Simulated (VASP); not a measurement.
# ZnGeP2 (I-42d) in VASP: relaxation of cell and atoms with r2SCAN

Aim: the relaxation of cell and atoms of ZnGeP2 with r2SCAN.

All numbers are computed with VASP 6.6.1; they aren't measurements. Logs are shortened: lines on timing, memory, paths and dates and some standing lists are left out, and cuts for length are marked.

## Step 1: The cell of the first run

Symmetry: I-42d, No. 122, tetragonal system. The conventional cell has a = 5.500 Å, b = 5.500 Å, c = 10.844 Å, α = 90.00°, β = 90.00°, γ = 90.00°. Within 3.1 Å of Zn (site symmetry -4) lie 4 P at 2.38 Å. P (site symmetry 2) has 2 Ge at 2.36 Å and 2 Zn at 2.38 Å within 3.1 Å. Within 3.1 Å of Ge (site symmetry -4) lie 4 P at 2.36 Å.

## Step 2: Relaxation of cell and atoms, r2SCAN

Contents of POSCAR:

```
ZnGeP2
1.0
   -2.7498826003      2.7498826003      5.4220430930
    2.7498826003     -2.7498826003      5.4220430930
    2.7498826003      2.7498826003     -5.4220430930
Zn P Ge
2 4 2
Direct
    0.0000000000      0.0000000000      0.0000000000
    0.7500000000      0.2500000000      0.5000000000
    0.3750000000      0.3783797560      0.5033797560
    0.1283797560      0.6250000000      0.0033797560
    0.8750000000      0.8716202440      0.4966202440
    0.6216202440      0.1250000000     -0.0033797560
    0.5000000000      0.5000000000      0.0000000000
    0.2500000000      0.7500000000      0.5000000000
```

Contents of INCAR.step1:

```
SYSTEM = ZnGeP2
PREC = Accurate
ENCUT = 550
ISMEAR = -1
SIGMA = 0.02
LREAL = .FALSE.
LASPH = .TRUE.
NELM = 120
GGA = PE
ALGO = Normal
EDIFF = 1E-5
LWAVE = .TRUE.
LCHARG = .FALSE.
GGA_COMPAT = .FALSE.
IBRION = 2
ISIF = 3
EDIFFG = -0.005
NELMIN = 4
NSW = 100
KPAR = 4
```

Contents of INCAR.step2:

```
SYSTEM = ZnGeP2
PREC = Accurate
ENCUT = 550
EDIFF = 1E-7
ISMEAR = -1
SIGMA = 0.02
LREAL = .FALSE.
LASPH = .TRUE.
NELM = 120
ALGO = Normal
ISIF = 3
LWAVE = .FALSE.
LCHARG = .FALSE.
METAGGA = R2SCAN
LMIXTAU = .TRUE.
IBRION = 2
NSW = 80
EDIFFG = -0.005
ISTART = 1
GGA_COMPAT = .FALSE.
NELMIN = 4
KPAR = 4
```

Contents of KPOINTS:

```
regular mesh
0
G
  6 6 6
  0 0 0
```

Potentials or basis: VASP PAW PBE potentials, release 64 (Zn, P, Ge_d).

Run with:

```console
$ cat potpaw_PBE.64/Zn/POTCAR potpaw_PBE.64/P/POTCAR potpaw_PBE.64/Ge_d/POTCAR > POTCAR
$ cp INCAR.step1 INCAR
$ mpirun -np 4 vasp_std > vasp.out
$ cp INCAR.step2 INCAR
$ mpirun -np 4 vasp_std > vasp.out
```

OUTCAR:

```text
SYSTEM = ZnGeP2
   PREC = Accurate
   ENCUT = 550
   EDIFF = 1E-7
   ISMEAR = -1
   LREAL = .FALSE.
   LASPH = .TRUE.
   NELM = 120
   ISIF = 3
   METAGGA = R2SCAN
   IBRION = 2
   NSW = 80
   EDIFFG = -0.005
   ISTART = 1
   NELMIN = 4

 ion  position               nearest neighbor table
   1  0.000  0.000  0.000-   3 2.38   4 2.38   6 2.38   5 2.38
   2  0.750  0.250  0.500-   4 2.38   3 2.38   5 2.38   6 2.38
   3  0.375  0.378  0.503-   7 2.36   8 2.36   1 2.38   2 2.38
   4  0.128  0.625  0.003-   7 2.36   8 2.36   2 2.38   1 2.38
   5  0.875  0.872  0.497-   7 2.36   8 2.36   1 2.38   2 2.38
   6  0.622  0.125  0.997-   8 2.36   7 2.36   2 2.38   1 2.38
   7  0.500  0.500  0.000-   3 2.36   4 2.36   5 2.36   6 2.36
   8  0.250  0.750  0.500-   3 2.36   4 2.36   6 2.36   5 2.36

  LATTYP: Found a body centered tetragonal cell.
 ALAT       =     5.4997652006
 C/A-ratio  =     1.9717362088

  Lattice vectors:

 A1 = (  -2.7498826003,   2.7498826003,   5.4220430930)
 A2 = (   2.7498826003,  -2.7498826003,   5.4220430930)
 A3 = (   2.7498826003,   2.7498826003,  -5.4220430930)

Analysis of symmetry for initial positions (statically):
=====================================================================
 Subroutine PRICEL returns:
 Original cell was already a primitive cell.

 Routine SETGRP: Setting up the symmetry group for a
 body centered tetragonal supercell.

 Subroutine GETGRP returns: Found  8 space group operations
 (whereof  4 operations were pure point group operations)
 out of a pool of 16 trial point group operations.

The static configuration has the point symmetry S_4 .
 The point group associated with its full space group is D_2d.

Analysis of symmetry for dynamics (positions and initial velocities):
=====================================================================
 Subroutine PRICEL returns:
 Original cell was already a primitive cell.

 Routine SETGRP: Setting up the symmetry group for a
 body centered tetragonal supercell.

 Subroutine GETGRP returns: Found  8 space group operations
 (whereof  4 operations were pure point group operations)
 out of a pool of 16 trial point group operations.

The dynamic configuration has the point symmetry S_4 .
 The point group associated with its full space group is D_2d.

 Subroutine INISYM returns: Found  8 space group operations
 (whereof  4 operations are pure point group operations),
 and found     1 'primitive' translations

----------------------------------------------------------------------------------------

                                     Primitive cell

  volume of cell :     164.0028

  direct lattice vectors                    reciprocal lattice vectors
    -2.749882600  2.749882600  5.422043093     0.000000000  0.181825944  0.092216161
     2.749882600 -2.749882600  5.422043093     0.181825944  0.000000000  0.092216161
     2.749882600  2.749882600 -5.422043093     0.181825944  0.181825944  0.000000000

  length of vectors
     6.672500276  6.672500276  6.672500276     0.203873722  0.203873722  0.257140716

  position of ions in fractional coordinates (direct lattice)
     0.000000000  0.000000000  0.000000000
     0.750000000  0.250000000  0.500000000
     0.375000000  0.378379756  0.503379756
     0.128379756  0.625000000  0.003379756
     0.875000000  0.871620244  0.496620244
     0.621620244  0.125000000  0.996620244
     0.500000000  0.500000000  0.000000000
     0.250000000  0.750000000  0.500000000

  ion indices of the primitive-cell ions
   primitive index   ion index
                 1           1
                 2           2
                 3           3
                 4           4
                 5           5
                 6           6
                 7           7
                 8           8

----------------------------------------------------------------------------------------

 KPOINTS: regular mesh

Automatic generation of k-mesh.
 Grid dimensions read from file:
 generate k-points for:    6    6    6

 Generating k-lattice:

  Cartesian coordinates                     Fractional coordinates (reciprocal lattice)
     0.000000000  0.030304324  0.015369360     0.166666667  0.000000000  0.000000000
     0.030304324  0.000000000  0.015369360     0.000000000  0.166666667  0.000000000
     0.030304324  0.030304324  0.000000000     0.000000000  0.000000000  0.166666667

  Length of vectors
     0.033978954  0.033978954  0.042856786

  Shift w.r.t. Gamma in fractional coordinates (k-lattice)
     0.000000000  0.000000000  0.000000000

 Subroutine IBZKPT returns following result:
 ===========================================

 Found     30 irreducible k-points:

 Following reciprocal coordinates:
            Coordinates               Weight
  0.000000  0.000000  0.000000      1.000000
  0.166667  0.000000  0.000000      8.000000
  0.333333  0.000000  0.000000      8.000000
  0.500000  0.000000  0.000000      4.000000
  0.166667  0.166667  0.000000      8.000000
  0.333333  0.166667  0.000000     16.000000
[... 16 lines left out ...]
 -0.333333 -0.333333  0.166667      8.000000
 -0.166667 -0.333333  0.166667      8.000000
 [... further k-points ...]
   k-points           NKPTS =     30   k-points in BZ     NKDIM =     30   number of bands    NBANDS=     43
   number of dos      NEDOS =    301   number of ions     NIONS =      8
   total plane-waves  NPLWV = 157464
   dimension x,y,z NGX =    54 NGY =   54 NGZ =   54
   dimension x,y,z NGXF=   108 NGYF=  108 NGZF=  108
   ions per type =               2   4   2
   NGX,Y,Z   is equivalent  to a cutoff of  13.45, 13.45, 13.45 a.u.
   NGXF,Y,Z  is equivalent  to a cutoff of  26.91, 26.91, 26.91 a.u.
 SYSTEM =  ZnGeP2
   PREC   = accura    normal or accurate (medium, high low for compatibility)
   ISTART =      1    job   : 0-new  1-cont  2-samecut
   ICHARG =      0    charge: 1-file 2-atom 10-const
   ISPIN  =      1    spin polarized calculation?
   LNONCOLLINEAR =      F non collinear calculations
   LSORBIT =      F    spin-orbit coupling
   LASPH  =      T    aspherical Exc in radial PAW
   ENCUT  =  550.0 eV  40.42 Ry    6.36 a.u.  12.76 12.76 12.76*2*pi/ulx,y,z
   NELM   =    120;   NELMIN=  4; NELMDL=  0     # of ELM steps
   EDIFF  = 0.1E-06   stopping-criterion for ELM
   LREAL  =      F    real-space projection
   EDIFFG = -.5E-02   stopping-criterion for IOM
   NSW    =     80    number of steps for IOM
   IBRION =      2    ionic relax: 0-MD 1-quasi-New 2-CG
   NFREE  =      1    steps in history (QN), initial steepest desc. (CG)
   ISIF   =      3    stress and relaxation
   ISYM   =      2    0-nonsym 1-usesym 2-fastsym
   POTIM  = 0.5000    time-step for ionic-motion
   TEBEG  =    0.0;   TEEND  =   0.0 temperature during run
   PSTRESS=    0.0 pullay stress
   NELECT =      72.0000    total number of electrons
   NUPDOWN=      -1.0000    fix difference up-down
   EMIN   =  10.00;   EMAX   =-10.00  energy-range for DOS
   EFERMI =   0.00;   METHOD = LEGACY
   ISMEAR =    -1;   SIGMA  =   0.02  broadening in eV -4-tet -1-fermi 0-gaus
   EFERMI_NEDOS =   21; number of points for ismear=-14 and -15
   IALGO  =     38    algorithm
   IMIX   =      4    mixing-type and parameters
     AMIX     =   0.40;   BMIX     =  1.00
     AMIX_MAG =   1.60;   BMIX_MAG =  1.00
  volume/ion in A,a.u.               =      20.50       138.34
  Fermi-wavevector in a.u.,A,eV,Ry     =   1.244234  2.351260 21.063412  1.548117
  Thomas-Fermi vector in A             =   2.378509
   LORBIT       =      0    0 simple, 1 ext, 2 COOP (PROOUT), +10 PAW based schemes
   METAGGA = R2SCAN    functional components
   LHFCALC =     F    Hartree Fock is set to
   AEXX    =    0.0000 exact exchange contribution
   IVDW    =     0    specifies the selected vdW correction
   LEPSILON=     F    determine dielectric tensor
   LRPA    =     F    only Hartree local field effects (RPA)
 conjugate gradient relaxation of ions
 non-spin polarized calculation
  energy-cutoff  :      550.00
  volume of cell :      164.00
 maximum number of plane-waves:      4837
 NGX is ok and might be reduce to    54
   NGX = 25   NGY = 25   NGZ = 25

--------------------------------------- Ionic step        1  -------------------------------------------

 number of electron      71.9999982 magnetization

 Free energy of the ion-electron system (eV)
  ---------------------------------------------------
  ext. energy  EPLUGINS =         0.00000000
  ---------------------------------------------------
  free energy    TOTEN  =       -83.72449101 eV

  energy without entropy =      -83.72449101  energy(sigma->0) =      -83.72449101

------------------------ aborting loop because EDIFF is reached ----------------------------------------

  FORCE on cell =-STRESS in cart. coord.  units (eV):
  Direction    XX          YY          ZZ          XY          YZ          ZX
  --------------------------------------------------------------------------------------
  -------------------------------------------------------------------------------------
  Total       -2.5491209     -2.5491209     -2.5522748      0.0000000      0.0000000      0.0000000
  in kB      -24.9028897    -24.9028897    -24.9337016      0.0000000      0.0000000      0.0000000
  external PRESSURE =     -24.9131604 kB  Pullay stress =       0.0000000 kB
[... 27 lines left out ...]
  energy  without entropy=      -83.7244910071  energy(sigma->0) =      -83.72449101

--------------------------------------- Ionic step        2  -------------------------------------------

 number of electron      72.0000027 magnetization

 E-fermi :   4.7902     XC(G=0): -10.6331

 val. band max:        4.3691669189   @ k =   0.0000   0.0000   0.0000
 cond. band min:       5.8705900704   @ k =   0.5000   0.5000   0.5000
 fundamental gap:      1.5014231515
 Fermi energy:         4.7901779371

 k-point     1 :       0.0000    0.0000    0.0000
  band No.  band energies     occupation
      1     -21.2181      2.00000
      2     -21.2167      2.00000
      3     -21.2167      2.00000
      4     -21.2108      2.00000
      5     -21.2039      2.00000
      6     -21.2039      2.00000
[... 1260 lines left out ...]
  energy  without entropy=      -83.7667496195  energy(sigma->0) =      -83.76674962

--------------------------------------- Ionic step        6  -------------------------------------------

 number of electron      72.0000015 magnetization

 Free energy of the ion-electron system (eV)
  ---------------------------------------------------
  ext. energy  EPLUGINS =         0.00000000
  ---------------------------------------------------
  free energy    TOTEN  =       -83.76674613 eV

  energy without entropy =      -83.76674613  energy(sigma->0) =      -83.76674613

 E-fermi :   4.6075     XC(G=0): -10.5553

 val. band max:        4.2121006831   @ k =   0.0000   0.0000   0.0000
 cond. band min:       5.7186392673   @ k =   0.5000   0.5000   0.5000
 fundamental gap:      1.5065385843
 Fermi energy:         4.6075413617

 k-point     1 :       0.0000    0.0000    0.0000
  band No.  band energies     occupation
      1     -21.3575      2.00000
      2     -21.3560      2.00000
      3     -21.3560      2.00000
      4     -21.3506      2.00000
      5     -21.3440      2.00000
      6     -21.3440      2.00000
[... 1130 lines left out ...]
  FREE ENERGIE OF THE ION-ELECTRON SYSTEM (eV)
  ---------------------------------------------------
  free  energy   TOTEN  =       -83.7667461349 eV

  energy  without entropy=      -83.7667461349  energy(sigma->0) =      -83.76674613

 reached required accuracy - stopping structural energy minimisation
```

Wall time 21 min (4 MPI ranks of Intel Xeon 6975P-C (Granite Rapids), shared host); peak memory 0.61 GiB.

Results:

```
Free energy                           : -83.7667 eV
Relaxed volume                        : 19.88 Å³/atom
Relaxed cell                          : a = 6.603 Å, b = 6.603 Å, c = 6.603 Å, α = 131.30°, β = 131.30°, γ = 71.33°
Space group after relaxing (to 0.1 Å) : I-42d (No. 122)
Energy gained by relaxing             : 5.3 meV/atom
Ionic steps                           : 6
Pressure after relaxing               : 0.0 GPa
Band gap on the k mesh                : 1.51 eV (least direct gap 1.64 eV)
```

Step by step:
```
step  energy change (eV)  largest force (eV/Å)  pressure (GPa)  volume (Å³)
   1              0.0000                0.1113           -2.49       164.00
   2             -0.0323                0.0295            1.39       156.55
   3             -0.0422                0.0187            0.05       158.89
   4             -0.0422                0.0207            0.00       158.99
   5             -0.0423                0.0104           -0.01       159.01
   6             -0.0423                0.0005           -0.02       159.03
```

Final structure:
```xyz
8
Lattice="-2.7223 2.7223 5.3647 2.7223 -2.7223 5.3647 2.7223 2.7223 -5.3647" Properties=species:S:1:pos:R:3 pbc="T T T"
Zn    0.0000    0.0000    0.0000
Zn    0.0000    2.7223    2.6824
P     1.3850    1.3612    1.3412
P     1.3612   -1.3373    4.0235
P     1.3373    1.3612    6.7059
P     1.3612    4.0597   -1.3412
Ge    0.0000    0.0000    5.3647
Ge    2.7223    0.0000    2.6824
```

Levels at points of the mesh, in eV from the valence-band top:
```csv
k point,band 33,band 34,band 35,band 36,band 37,band 38,band 39,band 40
"(0.00, 0.00, 0.00)",-2.68,-0.08,-0.08,0.00,1.64,1.85,1.91,3.43
"(0.50, 0.00, 0.00)",-2.54,-1.93,-1.70,-0.99,2.70,2.81,3.10,4.35
"(0.50, 0.50, 0.00)",-1.25,-1.25,-0.78,-0.78,1.56,1.56,3.38,3.38
"(0.50, 0.50, 0.50)",-2.01,-2.01,-1.41,-1.41,1.51,1.51,1.73,1.73
```

Caveat: the PAW data sets were made with another functional, which shifts forces and pressure a little. A k mesh can miss the band edges.
